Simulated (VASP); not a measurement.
# Li2ZnO2 (P1) in VASP: relaxation of cell and atoms with PBE

Aim: the relaxation of cell and atoms of Li2ZnO2 with PBE.

Program: VASP 6.6.1. These are calculated values, not measurements. Logs are shortened: lines on timing, memory, paths and dates and some standing lists are left out, and cuts for length are marked.

## 1. The cell of the first run

The typed cell holds 10 atoms: a = 3.096 Å, b = 5.239 Å, c = 5.417 Å, α = 91.27°, β = 90.92°, γ = 88.52°.

## 2. Relaxation of cell and atoms, PBE

The input, INCAR:

```
SYSTEM = Li2ZnO2
ALGO = Normal
EDIFF = 1E-6
EDIFFG = -0.025
ENCUT = 600
GGA = PE
IBRION = 2
ISIF = 3
ISMEAR = 0
LASPH = .TRUE.
LCHARG = .FALSE.
LREAL = .FALSE.
LWAVE = .FALSE.
NELM = 80
NSW = 80
PREC = Accurate
SIGMA = 0.1
```

The input, KPOINTS:

```
k-points
0
G
  4 4 4
  0 0 0
```

The input, POSCAR:

```
Li2ZnO2
1.0
   -3.0951566229      0.0247274396     -0.0405065098
   -0.0663794259      0.0570582895     -5.2384116626
    0.0428291818     -5.4169022214      0.0603074142
Li Zn O
4 2 4
Direct
    0.5483109339      0.3391685059      0.8340125540
    0.9768661367      0.3268751874      0.3069588710
    0.9340529980      0.6261069961      0.6665728290
    0.4763849280      0.6005432271      0.2000766002
    0.9770420643      0.0269934988      0.9940670992
    0.4656231005      0.0314683163      0.4719031120
    0.5470289191      0.7976364631      0.8395977150
    1.0084183351      0.7765485339      0.3348351902
    0.9959019133      0.2292261267      0.6605201508
    0.5703706711      0.2454331446      0.1914558788
```

Potentials or basis: VASP PAW PBE potentials, release 64 (Li_sv, Zn, O).

On the command line:

```bash
$ cat potpaw_PBE.64/Li_sv/POTCAR potpaw_PBE.64/Zn/POTCAR potpaw_PBE.64/O/POTCAR > POTCAR
$ mpirun -np 1 vasp_std > vasp.out
```

OUTCAR:

```text
SYSTEM = Li2ZnO2
   EDIFF = 1E-6
   EDIFFG = -0.025
   ENCUT = 600
   GGA = PE
   IBRION = 2
   ISIF = 3
   ISMEAR = 0
   LASPH = .TRUE.
   LREAL = .FALSE.
   NELM = 80
   NSW = 80
   PREC = Accurate

 ion  position               nearest neighbor table
   1  0.548  0.339  0.834-   9 1.76  10 2.01   9 2.03   3 2.17   5 2.26   4 2.39   6 2.53   3 2.56
                             5 2.61
   2  0.977  0.327  0.307-  10 1.47  10 1.98   9 1.99   4 2.16   4 2.23   5 2.29   6 2.32   6 2.44
                             3 2.48
   3  0.934  0.626  0.667-   7 1.75   8 2.00   9 2.08   1 2.17   2 2.48   1 2.56   5 2.72   6 2.76

   4  0.476  0.601  0.200-   8 1.85  10 1.88   8 2.03   2 2.16   2 2.23   7 2.25   1 2.39   6 2.67

   5  0.977  0.027  0.994-   7 1.98  10 1.99   9 2.12   1 2.26   7 2.27   2 2.29   8 2.29  10 2.41
                             1 2.61   3 2.72   6 2.98
   6  0.466  0.031  0.472-  10 1.94   9 2.04   8 2.09   9 2.19   8 2.24   2 2.32   7 2.37   2 2.44
                             1 2.53   4 2.67   3 2.76   5 2.98
   7  0.547  0.798  0.840-   3 1.75   5 1.98   4 2.25   5 2.27   6 2.37
   8  0.008  0.777  0.335-   4 1.85   3 2.00   4 2.03   6 2.09   6 2.24   5 2.29
   9  0.996  0.229  0.661-   1 1.76   2 1.99   1 2.03   6 2.04   3 2.08   5 2.12   6 2.19
  10  0.570  0.245  0.191-   2 1.47   4 1.88   6 1.94   2 1.98   5 1.99   1 2.01   5 2.41

  LATTYP: Found a triclinic cell.
 ALAT       =     8.2917486659
 B/A-ratio  =     0.3733254054
 C/A-ratio  =     1.4388079139
 COS(alpha) =     0.0032181878
 COS(beta)  =     0.5894155810
 COS(gamma) =     0.7571292104

  Lattice vectors:

 A1 = (  -6.2331424276,   5.4663571006,  -0.1413204338)
 A2 = (  -3.0951566229,   0.0247274396,  -0.0405065098)
 A3 = (  -0.0192789377,  10.7767461533,   5.1177968342)

Analysis of symmetry for initial positions (statically):
=====================================================================
 Subroutine PRICEL returns:
 Original cell was already a primitive cell.

 Routine SETGRP: Setting up the symmetry group for a
 triclinic supercell.

 Subroutine GETGRP returns: Found  1 space group operations
 (whereof  1 operations were pure point group operations)
 out of a pool of  2 trial point group operations.

The static configuration has the point symmetry C_1 .

Analysis of symmetry for dynamics (positions and initial velocities):
=====================================================================
 Subroutine PRICEL returns:
 Original cell was already a primitive cell.

 Routine SETGRP: Setting up the symmetry group for a
 triclinic supercell.

 Subroutine GETGRP returns: Found  1 space group operations
 (whereof  1 operations were pure point group operations)
 out of a pool of  2 trial point group operations.

The dynamic configuration has the point symmetry C_1 .

 Subroutine INISYM returns: Found  1 space group operations
 (whereof  1 operations are pure point group operations),
 and found     1 'primitive' translations

----------------------------------------------------------------------------------------

                                     Primitive cell

  volume of cell :      87.7975

  direct lattice vectors                    reciprocal lattice vectors
    -3.095156623  0.024727440 -0.040506510    -0.323158711 -0.002509795  0.004067623
    -0.066379426  0.057058289 -5.238411663     0.002482173 -0.002106279 -0.190951955
     0.042829182 -5.416902221  0.060307414    -0.001449031 -0.184641000 -0.001992801

  length of vectors
     3.095520432  5.239142928  5.417407221     0.323194055  0.190979702  0.184657439

  position of ions in fractional coordinates (direct lattice)
     0.548310934  0.339168506  0.834012554
     0.976866137  0.326875187  0.306958871
     0.934052998  0.626106996  0.666572829
     0.476384928  0.600543227  0.200076600
     0.977042064  0.026993499  0.994067099
     0.465623100  0.031468316  0.471903112
     0.547028919  0.797636463  0.839597715
     0.008418335  0.776548534  0.334835190
     0.995901913  0.229226127  0.660520151
     0.570370671  0.245433145  0.191455879

  ion indices of the primitive-cell ions
   primitive index   ion index
                 1           1
                 2           2
                 3           3
                 4           4
                 5           5
                 6           6
                 7           7
                 8           8
                 9           9
                10          10

----------------------------------------------------------------------------------------

 KPOINTS: k-points

Automatic generation of k-mesh.
 Grid dimensions read from file:
 generate k-points for:    4    4    4

 Generating k-lattice:

  Cartesian coordinates                     Fractional coordinates (reciprocal lattice)
    -0.080789678 -0.000627449  0.001016906     0.250000000 -0.000000000  0.000000000
     0.000620543 -0.000526570 -0.047737989    -0.000000000  0.250000000  0.000000000
    -0.000362258 -0.046160250 -0.000498200    -0.000000000  0.000000000  0.250000000

  Length of vectors
     0.080798514  0.047744925  0.046164360

  Shift w.r.t. Gamma in fractional coordinates (k-lattice)
     0.000000000  0.000000000  0.000000000

 Subroutine IBZKPT returns following result:
 ===========================================

 Found     36 irreducible k-points:

 Following reciprocal coordinates:
            Coordinates               Weight
  0.000000  0.000000  0.000000      1.000000
  0.250000 -0.000000  0.000000      2.000000
  0.500000 -0.000000  0.000000      1.000000
  0.000000  0.250000  0.000000      2.000000
  0.250000  0.250000  0.000000      2.000000
  0.500000  0.250000  0.000000      2.000000
[... 16 lines left out ...]
 -0.000000 -0.250000  0.250000      2.000000
  0.250000 -0.250000  0.250000      2.000000
 [... further k-points ...]
   k-points           NKPTS =     36   k-points in BZ     NKDIM =     36   number of bands    NBANDS=     36
   number of dos      NEDOS =    301   number of ions     NIONS =     10
   total plane-waves  NPLWV =  56448
   dimension x,y,z NGX =    28 NGY =   42 NGZ =   48
   dimension x,y,z NGXF=    56 NGYF=   84 NGZF=   96
   ions per type =               4   2   4
   NGX,Y,Z   is equivalent  to a cutoff of  15.04, 13.33, 14.73 a.u.
   NGXF,Y,Z  is equivalent  to a cutoff of  30.07, 26.65, 29.46 a.u.
 SYSTEM =  Li2ZnO2
   PREC   = accura    normal or accurate (medium, high low for compatibility)
   ISTART =      0    job   : 0-new  1-cont  2-samecut
   ICHARG =      2    charge: 1-file 2-atom 10-const
   ISPIN  =      1    spin polarized calculation?
   LNONCOLLINEAR =      F non collinear calculations
   LSORBIT =      F    spin-orbit coupling
   LASPH  =      T    aspherical Exc in radial PAW
   ENCUT  =  600.0 eV  44.10 Ry    6.64 a.u.   6.18 10.46 10.82*2*pi/ulx,y,z
   NELM   =     80;   NELMIN=  2; NELMDL= -5     # of ELM steps
   EDIFF  = 0.1E-05   stopping-criterion for ELM
   LREAL  =      F    real-space projection
   EDIFFG = -.3E-01   stopping-criterion for IOM
   NSW    =     80    number of steps for IOM
   IBRION =      2    ionic relax: 0-MD 1-quasi-New 2-CG
   NFREE  =      1    steps in history (QN), initial steepest desc. (CG)
   ISIF   =      3    stress and relaxation
   ISYM   =      2    0-nonsym 1-usesym 2-fastsym
   POTIM  = 0.5000    time-step for ionic-motion
   TEBEG  =    0.0;   TEEND  =   0.0 temperature during run
   PSTRESS=    0.0 pullay stress
   NELECT =      60.0000    total number of electrons
   NUPDOWN=      -1.0000    fix difference up-down
   EMIN   =  10.00;   EMAX   =-10.00  energy-range for DOS
   EFERMI =   0.00;   METHOD = LEGACY
   ISMEAR =     0;   SIGMA  =   0.10  broadening in eV -4-tet -1-fermi 0-gaus
   EFERMI_NEDOS =   21; number of points for ismear=-14 and -15
   IALGO  =     38    algorithm
   IMIX   =      4    mixing-type and parameters
     AMIX     =   0.40;   BMIX     =  1.00
     AMIX_MAG =   1.60;   BMIX_MAG =  1.00
  volume/ion in A,a.u.               =       8.78        59.25
  Fermi-wavevector in a.u.,A,eV,Ry     =   1.441998  2.724980 28.291373  2.079357
  Thomas-Fermi vector in A             =   2.560567
   LORBIT       =      0    0 simple, 1 ext, 2 COOP (PROOUT), +10 PAW based schemes
   GGA     = PE    functional components
   LHFCALC =     F    Hartree Fock is set to
   AEXX    =    0.0000 exact exchange contribution
   IVDW    =     0    specifies the selected vdW correction
   LEPSILON=     F    determine dielectric tensor
   LRPA    =     F    only Hartree local field effects (RPA)
 conjugate gradient relaxation of ions
 non-spin polarized calculation
 Gauss-broadening in eV      SIGMA  =   0.10
  energy-cutoff  :      600.00
  volume of cell :       87.80
 maximum number of plane-waves:      2956
 NGX is ok and might be reduce to    28
   NGX = 13   NGY = 21   NGZ = 21

--------------------------------------- Ionic step        1  -------------------------------------------

 number of electron      59.9999992 magnetization

 Free energy of the ion-electron system (eV)
  ---------------------------------------------------
  ext. energy  EPLUGINS =         0.00000000
  ---------------------------------------------------
  free energy    TOTEN  =       -43.61702533 eV

  energy without entropy =      -43.61702533  energy(sigma->0) =      -43.61702533

------------------------ aborting loop because EDIFF is reached ----------------------------------------

  FORCE on cell =-STRESS in cart. coord.  units (eV):
  Direction    XX          YY          ZZ          XY          YZ          ZX
  --------------------------------------------------------------------------------------
  -------------------------------------------------------------------------------------
  Total       11.6698392      6.6754624      4.4665707      2.6271755      1.4441051      0.3529541
  in kB      212.9577104    121.8175476     81.5084641     47.9421582     26.3528320      6.4409034
  external PRESSURE =     138.7612407 kB  Pullay stress =       0.0000000 kB
[... 113 lines left out ...]
  FREE ENERGIE OF THE ION-ELECTRON SYSTEM (eV)
  ---------------------------------------------------
  free  energy   TOTEN  =       -45.4966818553 eV

  energy  without entropy=      -45.4966818553  energy(sigma->0) =      -45.49668186

[... ionic steps 4 to 11 ...]

--------------------------------------- Ionic step       12  -------------------------------------------

 number of electron      59.9999984 magnetization

------------------------ aborting loop because EDIFF is reached ----------------------------------------

  FORCE on cell =-STRESS in cart. coord.  units (eV):
  Direction    XX          YY          ZZ          XY          YZ          ZX
  --------------------------------------------------------------------------------------
  -------------------------------------------------------------------------------------
  Total        0.0141616      0.0116973      0.0106288     -0.0696077      0.0217102      0.0347312
  in kB        0.2530061      0.2089794      0.1898908     -1.2435859      0.3878657      0.6204948
  external PRESSURE =       0.2172921 kB  Pullay stress =       0.0000000 kB
[... 73 lines left out ...]
  energy  without entropy=      -46.1052468720  energy(sigma->0) =      -46.10524687

--------------------------------------- Ionic step       14  -------------------------------------------

 number of electron      59.9999981 magnetization

 Free energy of the ion-electron system (eV)
  ---------------------------------------------------
  ext. energy  EPLUGINS =         0.00000000
  ---------------------------------------------------
  free energy    TOTEN  =       -46.10619656 eV

  energy without entropy =      -46.10619656  energy(sigma->0) =      -46.10619656

 E-fermi :   2.2965     XC(G=0): -10.8214

 val. band max:        1.7643835379   @ k =   0.0000   0.5000   0.0000
 cond. band min:       4.6403820814   @ k =   0.0000   0.0000   0.0000
 fundamental gap:      2.8759985436
 Fermi energy:         2.2964913721

 k-point     1 :       0.0000    0.0000    0.0000
  band No.  band energies     occupation
      1     -41.3667      2.00000
      2     -41.2999      2.00000
      3     -41.2495      2.00000
      4     -41.2118      2.00000
      5     -14.9777      2.00000
      6     -14.2893      2.00000
[... 925 lines left out ...]
     35      10.7133      0.00000
     36      11.0086      0.00000

 [... further k-points ...]
[... 5 lines left out ...]
  --------------------------------------------------------------------------------------
  -------------------------------------------------------------------------------------
  Total       -0.0186753     -0.0277962     -0.0257546     -0.0016274      0.0250239     -0.0451087
  in kB       -0.3337467     -0.4967480     -0.4602630     -0.0290829      0.4472045     -0.8061401
  external PRESSURE =      -0.4302526 kB  Pullay stress =       0.0000000 kB
[... 25 lines left out ...]
  FREE ENERGIE OF THE ION-ELECTRON SYSTEM (eV)
  ---------------------------------------------------
  free  energy   TOTEN  =       -46.1061965620 eV

  energy  without entropy=      -46.1061965620  energy(sigma->0) =      -46.10619656

 reached required accuracy - stopping structural energy minimisation
```

Wall time 15 min (1 thread of Intel Xeon 6975P-C (Granite Rapids), shared host); peak memory 0.29 GiB.

Results:

```yaml
Free_energy: -46.1062 eV
Relaxed_volume: 8.97 Å³/atom
Relaxed_cell: a = 3.165 Å, b = 5.172 Å, c = 5.476 Å, α = 89.99°, β = 89.32°, γ = 89.37°
Space_group_after_relaxing_to_0.1_Å: P-3m1 (No. 164)
Energy_gained_by_relaxing: 248.9 meV/atom
Ionic_steps: 14
Pressure_after_relaxing: 0.0 GPa
Largest_force_after_relaxing: 0.024 eV/Å
Band_gap_on_the_k_mesh: 2.88 eV (least direct gap 3.08 eV)
```

Forces on the atoms (eV/Å):
```
Li   0.007  0.014 -0.006
Li   0.000 -0.006  0.002
Li  -0.007 -0.002 -0.001
Li   0.009  0.005  0.011
Zn   0.012 -0.005 -0.015
Zn  -0.024 -0.001 -0.002
O   -0.007  0.000 -0.008
O    0.009  0.009  0.001
O   -0.001 -0.008  0.011
O    0.002 -0.007  0.008
```

Stress tensor (GPa, compression positive):
```
-0.03  0.00 -0.08
 0.00 -0.05  0.04
-0.08  0.04 -0.05
```

Step by step:
```
step  energy change (eV)  largest force (eV/Å)  pressure (GPa)  volume (Å³)
   1              0.0000                6.3514           13.88        87.80
   2             -1.8448                1.1504           -5.63        97.77
   3             -1.8797                1.2338           -2.97        95.18
   4             -1.8871                1.1863           -3.86        95.98
   5             -2.1801                0.8138           -2.42        93.56
   6             -2.3012                0.8640            0.62        90.44
   7             -2.3039                0.7326            0.14        90.86
   8             -2.4075                0.4020            0.03        90.32
   9             -2.4428                0.4335            0.25        89.74
  10             -2.4753                0.1865           -0.04        89.82
  11             -2.4819                0.1744           -0.17        89.88
  12             -2.4877                0.0601            0.02        89.68
  13             -2.4882                0.0775            0.06        89.61
  14             -2.4892                0.0245           -0.04        89.65
```

Final structure:
```
Li Zn O
1.0
    -3.16521   -0.01891   -0.01699
    -0.02938   -0.00082   -5.17240
    -0.03216   -5.47638    0.00041
Li Zn O
4 2 4
Direct
  0.50024 0.35968 0.83387
  0.00058 0.35988 0.33274
  0.99867 0.63966 0.66659
  0.50132 0.64066 0.16716
  0.00112 0.99947 0.99962
  0.49733 0.00024 0.49994
  0.49426 0.75853 0.83318
  0.99628 0.75909 0.33334
  0.00458 0.24151 0.66676
  0.50562 0.24127 0.16679
```

Levels at points of the mesh, in eV from the valence-band top:
```
           k point  band 28  band 29  band 30  band 31  band 32  band 33
(0.00, 0.00, 0.00)    -0.29    -0.24    -0.20     2.88     6.59     7.13
(0.50, 0.00, 0.00)    -0.73    -0.53    -0.53     6.39     6.39     7.69
(0.00, 0.50, 0.00)    -0.60    -0.09     0.00     4.33     5.54     5.99
(0.50, 0.50, 0.00)    -0.60    -0.32    -0.31     6.18     6.19     7.32
(0.00, 0.00, 0.50)    -0.32    -0.21    -0.20     4.66     4.67     8.22
(0.50, 0.00, 0.50)    -0.58    -0.28    -0.19     6.57     6.60     7.47
(0.00, 0.50, 0.50)    -0.89    -0.43    -0.43     4.99     4.99     6.74
(0.50, 0.50, 0.50)    -0.66    -0.59    -0.59     5.51     5.57     6.23
```

Caveat: the k points lie up to 0.50 Å⁻¹ apart in the final cell; the cutoff is under 1.25 times the usual one of these potentials, so pressure, stress and relaxed cells hold a basis-set (Pulay) error. A k mesh can miss the band edges.
